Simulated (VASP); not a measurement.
# Co (P-1) in VASP: further runs

The runs below take Co through single point, with PBE.

Everything below comes from runs of VASP 6.6.1. Logs are shortened: lines on timing, memory, paths and dates and some standing lists are left out, and cuts for length are marked.

**1. The cell of the first run**

The typed cell holds 1 atom: a = 2.425 Å, b = 2.437 Å, c = 2.401 Å, α = 107.69°, β = 110.08°, γ = 109.82°.

**2. Single point, PBE**

Input file INCAR:

```
SYSTEM = Co
ALGO     = Normal         ! electronic algorithm
EDIFF    = 1E-6           ! SCF threshold, eV
ENCUT    = 520            ! plane-wave cutoff, eV
GGA      = PE             ! functional
ISIF     = 2              ! what is computed and relaxed
ISMEAR   = -1             ! smearing method
LASPH    = .True.         ! aspherical terms in the spheres
LCHARG   = .True.         ! write CHGCAR
LELF     = .True.         ! ELF
LREAL    = .False.        ! projectors in reciprocal space
LVHAR    = .True.       
LWAVE    = .False.        ! write WAVECAR
NBANDS   = 10             ! bands
NELM     = 100            ! most SCF steps
PREC     = Accurate       ! precision mode
SIGMA    = 0.05           ! smearing width, eV
```

Input file KPOINTS:

```
k-points
0
Gamma
  13 13 13
  0 0 0
```

Input file POSCAR:

```
Co
1.0
   -1.4145745000      1.3929095500      1.3921574700
    1.4429802800     -1.3751271500      1.4027808400
    1.4112696000      1.3718222500     -1.3743750600
Co
1
Direct
    0.0000000000      0.0000000000      0.0000000000
```

Potentials or basis: VASP PAW PBE potentials, release 64 (Co).

Launch:

```bash
$ cat potpaw_PBE.64/Co/POTCAR > POTCAR
$ mpirun -np 1 vasp_std > vasp.out
```

OUTCAR:

```text
SYSTEM = Co
   EDIFF = 1E-6
   ENCUT = 520
   GGA = PE
   ISIF = 2
   ISMEAR = -1
   LASPH = .True.
   LREAL = .False.
   NELM = 100
   PREC = Accurate

 ion  position               nearest neighbor table
   1  0.000  0.000  0.000-

  LATTYP: Found a triclinic cell.
 ALAT       =     6.1639271409
 B/A-ratio  =     0.6337387412
 C/A-ratio  =     0.3933743782
 COS(alpha) =     0.0005142480
 COS(beta)  =     0.2599597309
 COS(gamma) =     0.9471042428

  Lattice vectors:

 A1 = (  -0.0350155800,   5.5116812000,  -2.7593734900)
 A2 = (  -0.0317106800,   2.7469494000,  -2.7771559000)
 A3 = (  -1.4145745000,   1.3929095500,   1.3921574700)

Analysis of symmetry for initial positions (statically):
=====================================================================
 Subroutine PRICEL returns:
 Original cell was already a primitive cell.

 Routine SETGRP: Setting up the symmetry group for a
 triclinic supercell.

 Subroutine GETGRP returns: Found  2 space group operations
 (whereof  2 operations were pure point group operations)
 out of a pool of  2 trial point group operations.

The static configuration has the point symmetry S_2 .

Analysis of symmetry for dynamics (positions and initial velocities):
=====================================================================
 Subroutine PRICEL returns:
 Original cell was already a primitive cell.

 Routine SETGRP: Setting up the symmetry group for a
 triclinic supercell.

 Subroutine GETGRP returns: Found  2 space group operations
 (whereof  2 operations were pure point group operations)
 out of a pool of  2 trial point group operations.

The dynamic configuration has the point symmetry S_2 .

 Subroutine INISYM returns: Found  2 space group operations
 (whereof  2 operations are pure point group operations),
 and found     1 'primitive' translations

----------------------------------------------------------------------------------------

                                     Primitive cell

  volume of cell :      11.0262

  direct lattice vectors                    reciprocal lattice vectors
    -1.414574500  1.392909550  1.392157470    -0.003122163  0.359408250  0.355534697
     1.442980280 -1.375127150  1.402780840     0.346826794 -0.001864074  0.354276607
     1.411269600  1.371822250 -1.374375060     0.350832501  0.362155868 -0.005869779

  length of vectors
     2.424731006  2.437408635  2.400517647     0.505558067  0.495786461  0.504256652

  position of ions in fractional coordinates (direct lattice)
     0.000000000  0.000000000  0.000000000

  ion indices of the primitive-cell ions
   primitive index   ion index
                 1           1

----------------------------------------------------------------------------------------

 KPOINTS: k-points

Automatic generation of k-mesh.
 Grid dimensions read from file:
 generate k-points for:   13   13   13

 Generating k-lattice:

  Cartesian coordinates                     Fractional coordinates (reciprocal lattice)
    -0.000240166  0.027646788  0.027348823     0.076923077  0.000000000  0.000000000
     0.026678984 -0.000143390  0.027252047     0.000000000  0.076923077  0.000000000
     0.026987115  0.027858144 -0.000451521    -0.000000000  0.000000000  0.076923077

  Length of vectors
     0.038889082  0.038137420  0.038788973

  Shift w.r.t. Gamma in fractional coordinates (k-lattice)
     0.000000000  0.000000000  0.000000000

 Subroutine IBZKPT returns following result:
 ===========================================

 Found   1099 irreducible k-points:

 Following reciprocal coordinates:
            Coordinates               Weight
  0.000000  0.000000  0.000000      1.000000
  0.076923  0.000000 -0.000000      2.000000
  0.153846  0.000000 -0.000000      2.000000
  0.230769  0.000000  0.000000      2.000000
  0.307692  0.000000 -0.000000      2.000000
  0.384615  0.000000 -0.000000      2.000000
[... 16 lines left out ...]
  0.153846  0.153846  0.000000      2.000000
  0.230769  0.153846  0.000000      2.000000
 [... further k-points ...]
   k-points           NKPTS =   1099   k-points in BZ     NKDIM =   1099   number of bands    NBANDS=     10
   number of dos      NEDOS =    301   number of ions     NIONS =      1
   total plane-waves  NPLWV =   5832
   dimension x,y,z NGX =    18 NGY =   18 NGZ =   18
   dimension x,y,z NGXF=    36 NGYF=   36 NGZF=   36
   ions per type =               1
   NGX,Y,Z   is equivalent  to a cutoff of  12.34, 12.28, 12.47 a.u.
   NGXF,Y,Z  is equivalent  to a cutoff of  24.68, 24.55, 24.93 a.u.
 SYSTEM =  Co
   PREC   = accura    normal or accurate (medium, high low for compatibility)
   ISTART =      0    job   : 0-new  1-cont  2-samecut
   ICHARG =      2    charge: 1-file 2-atom 10-const
   ISPIN  =      1    spin polarized calculation?
   LNONCOLLINEAR =      F non collinear calculations
   LSORBIT =      F    spin-orbit coupling
   LASPH  =      T    aspherical Exc in radial PAW
   ENCUT  =  520.0 eV  38.22 Ry    6.18 a.u.   4.51  4.53  4.46*2*pi/ulx,y,z
   NELM   =    100;   NELMIN=  2; NELMDL= -5     # of ELM steps
   EDIFF  = 0.1E-05   stopping-criterion for ELM
   LREAL  =      F    real-space projection
   EDIFFG = 0.1E-04   stopping-criterion for IOM
   NSW    =      0    number of steps for IOM
   IBRION =     -1    ionic relax: 0-MD 1-quasi-New 2-CG
   NFREE  =      0    steps in history (QN), initial steepest desc. (CG)
   ISIF   =      2    stress and relaxation
   ISYM   =      2    0-nonsym 1-usesym 2-fastsym
   POTIM  = 0.5000    time-step for ionic-motion
   TEBEG  =    0.0;   TEEND  =   0.0 temperature during run
   PSTRESS=    0.0 pullay stress
   NELECT =       9.0000    total number of electrons
   NUPDOWN=      -1.0000    fix difference up-down
   EMIN   =  10.00;   EMAX   =-10.00  energy-range for DOS
   EFERMI =   0.00;   METHOD = LEGACY
   ISMEAR =    -1;   SIGMA  =   0.05  broadening in eV -4-tet -1-fermi 0-gaus
   EFERMI_NEDOS =   21; number of points for ismear=-14 and -15
   IALGO  =     38    algorithm
   IMIX   =      4    mixing-type and parameters
     AMIX     =   0.40;   BMIX     =  1.00
     AMIX_MAG =   1.60;   BMIX_MAG =  1.00
  volume/ion in A,a.u.               =      11.03        74.41
  Fermi-wavevector in a.u.,A,eV,Ry     =   1.529962  2.891209 31.848306  2.340784
  Thomas-Fermi vector in A             =   2.637511
   LORBIT       =      0    0 simple, 1 ext, 2 COOP (PROOUT), +10 PAW based schemes
   GGA     = PE    functional components
   LHFCALC =     F    Hartree Fock is set to
   AEXX    =    0.0000 exact exchange contribution
   IVDW    =     0    specifies the selected vdW correction
   LEPSILON=     F    determine dielectric tensor
   LRPA    =     F    only Hartree local field effects (RPA)
 non-spin polarized calculation
  energy-cutoff  :      520.00
  volume of cell :       11.03
 maximum number of plane-waves:       321
 NGX is ok and might be reduce to    18
   NGX =  9   NGY =  9   NGZ =  9

 number of electron       9.0000000 magnetization

 Free energy of the ion-electron system (eV)
  ---------------------------------------------------
  ext. energy  EPLUGINS =         0.00000000
  ---------------------------------------------------
  free energy    TOTEN  =        -6.59878589 eV

  energy without entropy =       -6.56429364  energy(sigma->0) =       -6.58153976

 E-fermi :   9.8287     XC(G=0): -13.3187

 val. band max:        9.8286392825   @ k =   0.0000   0.2308   0.3077
 cond. band min:       9.8289755842   @ k =   0.0769   0.3846   0.1538
 fundamental gap:      0.0003363018
 Fermi energy:         9.8287386108

 k-point     1 :       0.0000    0.0000    0.0000
  band No.  band energies     occupation
      1       1.2118      2.00000
      2       8.0035      2.00000
      3       8.1124      2.00000
      4       8.2683      2.00000
      5       9.4815      1.99808
      6       9.6825      1.89819
      7      34.8949      0.00000
      8      35.6005      0.00000
      9      35.9065      0.00000
     10      40.4660      0.00000

 k-point     2 :       0.0769    0.0000   -0.0000
  band No.  band energies     occupation
      1       1.4587      2.00000
      2       7.9430      2.00000
      3       8.1734      2.00000
      4       8.3046      2.00000
      5       9.4929      1.99758
      6       9.6291      1.96377
      7      33.8942      0.00000
      8      34.8285      0.00000
      9      35.3366      0.00000
     10      39.4897      0.00000

 k-point     3 :       0.1538    0.0000   -0.0000
  band No.  band energies     occupation
      1       2.1748      2.00000
      2       7.7698      2.00000
      3       8.1176      2.00000
      4       8.6227      2.00000
      5       9.5037      1.99700
      6       9.5584      1.99106
      7      30.6400      0.00000
      8      33.5771      0.00000
      9      34.5385      0.00000
     10      36.8847      0.00000

 k-point     4 :       0.2308    0.0000    0.0000
  band No.  band energies     occupation
      1       3.2645      2.00000
      2       7.5252      2.00000
      3       7.9920      2.00000
      4       9.1439      2.00000
      5       9.4881      1.99780
      6       9.6115      1.97437
      7      26.8897      0.00000
      8      31.7478      0.00000
      9      34.0865      0.00000
     10      34.4638      0.00000
[... 222 lines left out ...]
 k-point    22 :       0.0769    0.1538    0.0000
  band No.  band energies     occupation
      1       2.8035      2.00000
      2       7.7282      2.00000
      3       7.8635      2.00000
      4       9.0425      2.00000
      5       9.3195      1.99992
      6       9.7051      1.84452
      7      28.0603      0.00000
      8      31.3518      0.00000
      9      35.0409      0.00000
     10      36.1527      0.00000

 k-point    23 :       0.1538    0.1538    0.0000
  band No.  band energies     occupation
      1       3.8266      2.00000
      2       7.5538      2.00000
      3       7.6666      2.00000
      4       9.3029      1.99995
      5       9.5995      1.97979
      6       9.7904      1.36585
      7      26.4072      0.00000
      8      27.7532      0.00000
      9      33.0253      0.00000
     10      36.3288      0.00000

 k-point    24 :       0.2308    0.1538    0.0000
  band No.  band energies     occupation
      1       4.9640      2.00000
      2       7.3057      2.00000
      3       7.6227      2.00000
      4       9.3841      1.99973
      5       9.8330      0.95733
      6      10.4046      0.00002
      7      23.7008      0.00000
      8      25.4575      0.00000
      9      31.4465      0.00000
     10      36.1190      0.00000

 [... further k-points ...]
[... 5 lines left out ...]
  --------------------------------------------------------------------------------------
  -------------------------------------------------------------------------------------
  Total       -0.4472292     -0.8875775     -0.7593344      0.0249303     -0.1173835     -0.1913798
  in kB      -64.9854182   -128.9709892   -110.3363961      3.6225430    -17.0566147    -27.8087700
  external PRESSURE =    -101.4309345 kB  Pullay stress =       0.0000000 kB

 VOLUME and BASIS-vectors are now :
 -----------------------------------------------------------------------------
  energy-cutoff  :      520.00
  volume of cell :       11.03
      direct lattice vectors                 reciprocal lattice vectors
    -1.414574500  1.392909550  1.392157470    -0.003122163  0.359408250  0.355534697
     1.442980280 -1.375127150  1.402780840     0.346826794 -0.001864074  0.354276607
     1.411269600  1.371822250 -1.374375060     0.350832501  0.362155868 -0.005869779

 POSITION                                       TOTAL-FORCE (eV/Angst)
 -----------------------------------------------------------------------------------
      0.00000      0.00000      0.00000         0.000000      0.000000      0.000000
 -----------------------------------------------------------------------------------
    total drift:                                0.000000      0.000000      0.000000

  FREE ENERGIE OF THE ION-ELECTRON SYSTEM (eV)
  ---------------------------------------------------
  free  energy   TOTEN  =        -6.5987858929 eV

  energy  without entropy=       -6.5642936369  energy(sigma->0) =       -6.58153976
```

It took 70 s on 1 thread of Intel Xeon Platinum 8375C at 2.90GHz (Ice Lake), shared host; peak memory 0.23 GiB.

Results:

| Quantity | Value |
| --- | --- |
| Free energy | -6.5988 eV |
| Pressure | -10.1 GPa |

Stress tensor (GPa, compression positive):
```
 -6.50   0.36  -2.78
  0.36 -12.90  -1.71
 -2.78  -1.71 -11.03
```

Caveat: the run has no spin polarisation.

(Continued in part 2 of 2.)
